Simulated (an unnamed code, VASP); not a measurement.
**One calculation of Li7B, two programs**

File INCAR:

```
SYSTEM = Li7B
  PREC = Accurate
  ENCUT = 600
  EDIFF = 1E-6
  ISMEAR = 0
  SIGMA = 0.1
  LREAL = .FALSE.
  LASPH = .TRUE.
  NELM = 80
  ALGO = Normal
  ISIF = 3
  LWAVE = .FALSE.
  LCHARG = .FALSE.
  GGA = PE
  IBRION = 2
  NSW = 90
  EDIFFG = -0.04
```

KPOINTS

```
Automatic mesh
0
G
  4 4 4
  0 0 0
```

Contents of POSCAR:

```
Li7B
1.0
   -2.8873890000      2.8873890000      2.8873890000
    2.8873890000     -2.8873890000      2.8873890000
    2.8873890000      2.8873890000     -2.8873890000
Li B
7 1
Direct
    0.5000000000      0.5000000000      0.5000000000
    0.0000000000      0.0000000000      0.5000000000
    0.0000000000      0.5000000000      0.0000000000
    0.5000000000      0.0000000000      0.0000000000
    0.0000000000      0.5000000000      0.5000000000
    0.5000000000      0.0000000000      0.5000000000
    0.5000000000      0.5000000000      0.0000000000
    0.0000000000      0.0000000000      0.0000000000
```

Input for the unnamed code:

```yaml
crystal:
  lattice:
    - [-2.887389, 2.887389, 2.887389]
    - [2.887389, -2.887389, 2.887389]
    - [2.887389, 2.887389, -2.887389]
  atoms:
    - { symbol: Li, position: [0.5, 0.5, 0.5] }
    - { symbol: Li, position: [0.0, 0.0, 0.5] }
    - { symbol: Li, position: [0.0, 0.5, 0.0] }
    - { symbol: Li, position: [0.5, 0.0, 0.0] }
    - { symbol: Li, position: [0.0, 0.5, 0.5] }
    - { symbol: Li, position: [0.5, 0.0, 0.5] }
    - { symbol: Li, position: [0.5, 0.5, 0.0] }
    - { symbol: B, position: [0.0, 0.0, 0.0] }
basis:
  ecutwfc: 420
kpoints:
  mp_grid: { grid: [4, 4, 4] }
hamiltonian:
  xc: pbe
scf:
  occupations: { method: gaussian, width: 0.1 }
  lower_state_search: "off"
output:
  forces: true
  stress: true
  eigenvalues: true
relax:
  adjacent_minimum: "off"
  f_tol: 0.04
  max_steps: 70
  cell: { stress_tol: 0.4 }
```

Alike in both runs: task relaxation of cell and atoms; functional PBE; k mesh 4 × 4 × 4; occupations gaussian, width 0.1 eV; no spin polarisation.

|  | VASP | unnamed code |
| --- | --- | --- |
| version | VASP 6.6.1 | unnamed code |
| potentials or method | VASP PAW PBE potentials, release 64 (Li_sv, B), cutoff 600 eV | scalar-relativistic, plane waves, PAW |
| valence electrons in the cell | 24 | 24 |

|  | VASP | unnamed code | unnamed code less VASP |
| --- | --- | --- | --- |
| gap on the k mesh at the Fermi level, each at its own relaxed structure (eV) | none | none | - |
| relaxed volume (Å³/atom) | 14.95 | 14.99 | +0.040 |
| relaxed length of the cell vector where the two differ most in proportion (Å) | 5.376 | 5.381 | +0.0047 |

A gap of «none» marks a metal or a gap that the smearing closes.

The k mesh is coarse, so the values compare programs but aren't converged. Noted on VASP's run: the cutoff is under 1.25 times that of the potentials, so the pressure is a little rough; the volume moved by over 15 %.

Time and hardware:

- unnamed code: 5.4 s of wall time on 1 thread of an Arm Neoverse V2, started by `dft run input.yaml --threads 1 --pin off --max-ram 2048MiB --backend cpu --events-out ev --progress --plain --runs-dir out`.

Each run was timed once on a host shared with other jobs, which can slow it. The unnamed code's time covers its whole relaxation, of 5 steps. The unnamed code was a development build. These times show the scale of the cost.
